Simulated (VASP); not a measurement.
# Cs in VASP: single point with PBE

Aim: the single point of Cs with PBE.

Program: VASP 6.6.1. These are calculated values, not measurements. Logs are shortened: lines on timing, memory, paths and dates and some standing lists are left out, and cuts for length are marked.

### Step 1. The cell of the first run

The cell holds a sublattice, 2 atoms: a = 6.637 Å, b = 6.637 Å, c = 6.637 Å, α = 60.00°, β = 60.00°, γ = 60.00°.

### Step 2. Single point, PBE

The input, INCAR:

```
PREC     = Accurate       # precision mode
ENCUT    = 400            # plane-wave cutoff, eV
EDIFF    = 1E-6           # SCF threshold, eV
ISMEAR   = 0              # smearing method
SIGMA    = 0.1            # smearing width, eV
LREAL    = F              # projectors in reciprocal space
LASPH    = T              # aspherical terms in the spheres
NELM     = 120            # most SCF steps
ALGO     = Normal         # electronic algorithm
ISIF     = 2              # what is computed and relaxed
LWAVE    = F              # write WAVECAR
LCHARG   = T              # write CHGCAR
GGA      = PE             # functional
LELF     = T              # ELF
LVHAR    = T            
NBANDS   = 16             # bands
GGA_COMPAT= F
```

The input, KPOINTS:

```
Automatic mesh
0
Gamma
  6 6 6
```

The input, POSCAR:

```
Cs
1.0
    0.0000000000      4.6928544700      4.6928544700
    4.6928544700      0.0000000000      4.6928544700
    4.6928544700      4.6928544700      0.0000000000
Cs
2
Direct
    0.2500000000      0.2500000000      0.2500000000
    0.7500000000      0.7500000000      0.7500000000
```

Potentials or basis: VASP PAW PBE potentials, release 64 (Cs_sv).

On the command line:

```console
$ cat potpaw_PBE.64/Cs_sv/POTCAR > POTCAR
$ mpirun -np 1 vasp_std > vasp.out
```

OUTCAR:

```text
PREC = Accurate
   ENCUT = 400
   EDIFF = 1E-6
   ISMEAR = 0
   LREAL = F
   LASPH = T
   NELM = 120
   ISIF = 2
   GGA = PE

 ion  position               nearest neighbor table
   1  0.250  0.250  0.250-
   2  0.750  0.750  0.750-

  LATTYP: Found a face centered cubic cell.
 ALAT       =     9.3857089400

  Lattice vectors:

 A1 = (   0.0000000000,   4.6928544700,   4.6928544700)
 A2 = (   4.6928544700,   0.0000000000,   4.6928544700)
 A3 = (   4.6928544700,   4.6928544700,   0.0000000000)

Analysis of symmetry for initial positions (statically):
=====================================================================
 Subroutine PRICEL returns following result:

  LATTYP: Found a simple cubic cell.
 ALAT       =     4.6928544700

  Lattice vectors:

 A1 = (  -4.6928544700,   0.0000000000,   0.0000000000)
 A2 = (   0.0000000000,   0.0000000000,   4.6928544700)
 A3 = (   0.0000000000,   4.6928544700,   0.0000000000)

   2 primitive cells build up your supercell.

 Routine SETGRP: Setting up the symmetry group for a
 face centered cubic supercell.

 Subroutine GETGRP returns: Found 48 space group operations
 (whereof 48 operations were pure point group operations)
 out of a pool of 48 trial point group operations.

The static configuration has the point symmetry O_h .

Analysis of symmetry for dynamics (positions and initial velocities):
=====================================================================
 Subroutine PRICEL returns following result:

  LATTYP: Found a simple cubic cell.
 ALAT       =     4.6928544700

  Lattice vectors:

 A1 = (  -4.6928544700,   0.0000000000,   0.0000000000)
 A2 = (   0.0000000000,   0.0000000000,   4.6928544700)
 A3 = (   0.0000000000,   4.6928544700,   0.0000000000)

   2 primitive cells build up your supercell.

 Routine SETGRP: Setting up the symmetry group for a
 face centered cubic supercell.

 Subroutine GETGRP returns: Found 48 space group operations
 (whereof 48 operations were pure point group operations)
 out of a pool of 48 trial point group operations.

The dynamic configuration has the point symmetry O_h .

 Subroutine INISYM returns: Found 48 space group operations
 (whereof 48 operations are pure point group operations),
 and found     2 'primitive' translations

----------------------------------------------------------------------------------------

                                     Primitive cell

  volume of cell :     103.3502

  direct lattice vectors                    reciprocal lattice vectors
    -4.692854470  0.000000000  0.000000000    -0.213089923  0.000000000  0.000000000
     0.000000000  0.000000000  4.692854470     0.000000000  0.000000000  0.213089923
     0.000000000  4.692854470  0.000000000     0.000000000  0.213089923  0.000000000

  length of vectors
     4.692854470  4.692854470  4.692854470     0.213089923  0.213089923  0.213089923

  position of ions in fractional coordinates (direct lattice)
     0.500000000  0.500000000  0.500000000

  ion indices of the primitive-cell ions
   primitive index   ion index
                 1           1

----------------------------------------------------------------------------------------

 KPOINTS: Automatic mesh

Automatic generation of k-mesh.
 Grid dimensions read from file:
 generate k-points for:    6    6    6

 Generating k-lattice:

  Cartesian coordinates                     Fractional coordinates (reciprocal lattice)
    -0.017757494  0.017757494  0.017757494     0.166666667  0.000000000  0.000000000
     0.017757494 -0.017757494  0.017757494     0.000000000  0.166666667  0.000000000
     0.017757494  0.017757494 -0.017757494     0.000000000  0.000000000  0.166666667

  Length of vectors
     0.030756881  0.030756881  0.030756881

  Shift w.r.t. Gamma in fractional coordinates (k-lattice)
     0.000000000  0.000000000  0.000000000

 Subroutine IBZKPT returns following result:
 ===========================================

 Found     16 irreducible k-points:

 Following reciprocal coordinates:
            Coordinates               Weight
  0.000000  0.000000  0.000000      1.000000
  0.166667  0.000000  0.000000      8.000000
  0.333333  0.000000  0.000000      8.000000
  0.500000  0.000000  0.000000      4.000000
  0.166667  0.166667  0.000000      6.000000
  0.333333  0.166667  0.000000     24.000000
[... 8 lines left out ...]
 -0.333333  0.333333  0.166667     24.000000
 -0.333333  0.500000  0.166667     12.000000
   k-points           NKPTS =     16   k-points in BZ     NKDIM =     16   number of bands    NBANDS=     16
   number of dos      NEDOS =    301   number of ions     NIONS =      2
   total plane-waves  NPLWV = 110592
   dimension x,y,z NGX =    48 NGY =   48 NGZ =   48
   dimension x,y,z NGXF=    96 NGYF=   96 NGZF=   96
   ions per type =               2
   NGX,Y,Z   is equivalent  to a cutoff of  12.02, 12.02, 12.02 a.u.
   NGXF,Y,Z  is equivalent  to a cutoff of  24.05, 24.05, 24.05 a.u.
 SYSTEM =  unknown system
   PREC   = accura    normal or accurate (medium, high low for compatibility)
   ISTART =      0    job   : 0-new  1-cont  2-samecut
   ICHARG =      2    charge: 1-file 2-atom 10-const
   ISPIN  =      1    spin polarized calculation?
   LNONCOLLINEAR =      F non collinear calculations
   LSORBIT =      F    spin-orbit coupling
   LASPH  =      T    aspherical Exc in radial PAW
   ENCUT  =  400.0 eV  29.40 Ry    5.42 a.u.  10.82 10.82 10.82*2*pi/ulx,y,z
   NELM   =    120;   NELMIN=  2; NELMDL= -5     # of ELM steps
   EDIFF  = 0.1E-05   stopping-criterion for ELM
   LREAL  =      F    real-space projection
   EDIFFG = 0.1E-04   stopping-criterion for IOM
   NSW    =      0    number of steps for IOM
   IBRION =     -1    ionic relax: 0-MD 1-quasi-New 2-CG
   NFREE  =      0    steps in history (QN), initial steepest desc. (CG)
   ISIF   =      2    stress and relaxation
   ISYM   =      2    0-nonsym 1-usesym 2-fastsym
   POTIM  = 0.5000    time-step for ionic-motion
   TEBEG  =    0.0;   TEEND  =   0.0 temperature during run
   PSTRESS=    0.0 pullay stress
   NELECT =      18.0000    total number of electrons
   NUPDOWN=      -1.0000    fix difference up-down
   EMIN   =  10.00;   EMAX   =-10.00  energy-range for DOS
   EFERMI =   0.00;   METHOD = LEGACY
   ISMEAR =     0;   SIGMA  =   0.10  broadening in eV -4-tet -1-fermi 0-gaus
   EFERMI_NEDOS =   21; number of points for ismear=-14 and -15
   IALGO  =     38    algorithm
   IMIX   =      4    mixing-type and parameters
     AMIX     =   0.40;   BMIX     =  1.00
     AMIX_MAG =   1.60;   BMIX_MAG =  1.00
  volume/ion in A,a.u.               =     103.35       697.44
  Fermi-wavevector in a.u.,A,eV,Ry     =   0.725636  1.371252  7.164107  0.526547
  Thomas-Fermi vector in A             =   1.816407
   LORBIT       =      0    0 simple, 1 ext, 2 COOP (PROOUT), +10 PAW based schemes
   GGA     = PE    functional components
   LHFCALC =     F    Hartree Fock is set to
   AEXX    =    0.0000 exact exchange contribution
   IVDW    =     0    specifies the selected vdW correction
   LEPSILON=     F    determine dielectric tensor
   LRPA    =     F    only Hartree local field effects (RPA)
 non-spin polarized calculation
 Gauss-broadening in eV      SIGMA  =   0.10
  energy-cutoff  :      400.00
  volume of cell :      206.70
 maximum number of plane-waves:      3812
 NGX is ok and might be reduce to    48
   NGX = 21   NGY = 21   NGZ = 21

 number of electron      17.9999998 magnetization

 Free energy of the ion-electron system (eV)
  ---------------------------------------------------
  ext. energy  EPLUGINS =         0.00000000
  ---------------------------------------------------
  free energy    TOTEN  =        -1.44967522 eV

  energy without entropy =       -1.42802088  energy(sigma->0) =       -1.43884805

 E-fermi :   0.8112     XC(G=0):  -5.6779

 val. band max:        0.6730840503   @ k =  -0.3333   0.3333   0.0000
 cond. band min:       0.8215413819   @ k =  -0.3333   0.3333   0.1667
 fundamental gap:      0.1484573316
 Fermi energy:         0.8112128778

 k-point     1 :       0.0000    0.0000    0.0000
  band No.  band energies     occupation
      1     -23.2347      2.00000
      2     -23.1897      2.00000
      3     -10.1330      2.00000
      4     -10.1330      2.00000
      5     -10.1330      2.00000
      6      -9.9171      2.00000
[... 8 lines left out ...]
     15       3.8438      0.00000
     16       5.4179      0.00000

 k-point     2 :       0.1667    0.0000    0.0000
  band No.  band energies     occupation
      1     -23.2317      2.00000
      2     -23.1927      2.00000
      3     -10.1229      2.00000
      4     -10.1200      2.00000
      5     -10.1200      2.00000
      6      -9.9370      2.00000
[... 8 lines left out ...]
     15       4.3300      0.00000
     16       4.6686      0.00000

 k-point     3 :       0.3333    0.0000    0.0000
  band No.  band energies     occupation
      1     -23.2233      2.00000
      2     -23.2008      2.00000
      3     -10.0927      2.00000
      4     -10.0833      2.00000
      5     -10.0833      2.00000
      6      -9.9865      2.00000
[... 8 lines left out ...]
     15       3.5845      0.00000
     16       3.7604      0.00000

 k-point     4 :       0.5000    0.0000    0.0000
  band No.  band energies     occupation
      1     -23.2120      2.00000
      2     -23.2120      2.00000
      3     -10.0444      2.00000
      4     -10.0444      2.00000
      5     -10.0308      2.00000
      6     -10.0308      2.00000
[... 8 lines left out ...]
     15       3.2758      0.00000
     16       3.2758      0.00000
[... 172 lines left out ...]
 k-point    14 :       0.5000    0.3333    0.1667
  band No.  band energies     occupation
      1     -23.2195      2.00000
      2     -23.2045      2.00000
      3     -10.1720      2.00000
      4     -10.1328      2.00000
      5     -10.0950      2.00000
      6      -9.9711      2.00000
[... 8 lines left out ...]
     15       3.1724      0.00000
     16       3.5769      0.00000

 k-point    15 :      -0.3333    0.3333    0.1667
  band No.  band energies     occupation
      1     -23.2120      2.00000
      2     -23.2120      2.00000
      3     -10.1713      2.00000
      4     -10.1713      2.00000
      5     -10.0347      2.00000
      6     -10.0347      2.00000
[... 8 lines left out ...]
     15       3.2393      0.00000
     16       3.2393      0.00000

 k-point    16 :      -0.3333    0.5000    0.1667
  band No.  band energies     occupation
      1     -23.2157      2.00000
      2     -23.2082      2.00000
      3     -10.2027      2.00000
      4     -10.1817      2.00000
      5     -10.1037      2.00000
      6      -9.9634      2.00000
[... 8 lines left out ...]
     15       3.1952      0.00000
     16       3.4748      0.00000

------------------------ aborting loop because EDIFF is reached ----------------------------------------

  FORCE on cell =-STRESS in cart. coord.  units (eV):
  Direction    XX          YY          ZZ          XY          YZ          ZX
  --------------------------------------------------------------------------------------
  -------------------------------------------------------------------------------------
  Total        0.6007339      0.6007339      0.6007339     -0.0000000     -0.0000000      0.0000000
  in kB        4.6564129      4.6564129      4.6564129     -0.0000000     -0.0000000      0.0000000
  external PRESSURE =       4.6564129 kB  Pullay stress =       0.0000000 kB

 VOLUME and BASIS-vectors are now :
 -----------------------------------------------------------------------------
  energy-cutoff  :      400.00
  volume of cell :      206.70
      direct lattice vectors                 reciprocal lattice vectors
     0.000000000  4.692854470  4.692854470    -0.106544962  0.106544962  0.106544962
     4.692854470  0.000000000  4.692854470     0.106544962 -0.106544962  0.106544962
     4.692854470  4.692854470  0.000000000     0.106544962  0.106544962 -0.106544962

 POSITION                                       TOTAL-FORCE (eV/Angst)
 -----------------------------------------------------------------------------------
      2.34643      2.34643      2.34643         0.000000     -0.000000      0.000000
      7.03928      7.03928      7.03928        -0.000000      0.000000     -0.000000
 -----------------------------------------------------------------------------------
    total drift:                               -0.000000     -0.000000     -0.000000

  FREE ENERGIE OF THE ION-ELECTRON SYSTEM (eV)
  ---------------------------------------------------
  free  energy   TOTEN  =        -1.4496752207 eV

  energy  without entropy=       -1.4280208784  energy(sigma->0) =       -1.43884805
```

Wall time 56 s (1 thread of Intel Xeon 8259CL, shared host); peak memory 0.29 GiB.

What came out:

| Property | Result |
| --- | --- |
| Free energy | -1.4497 eV |
| Pressure | 0.5 GPa |
| Band gap on the k mesh | zero (bands 9 and 10 overlap by 0.37 eV) |

Caveat: spin-orbit coupling is left out, which moves the levels of the heavy elements.

The gap in the log of VASP goes by the Fermi energy; the results here count the filled bands.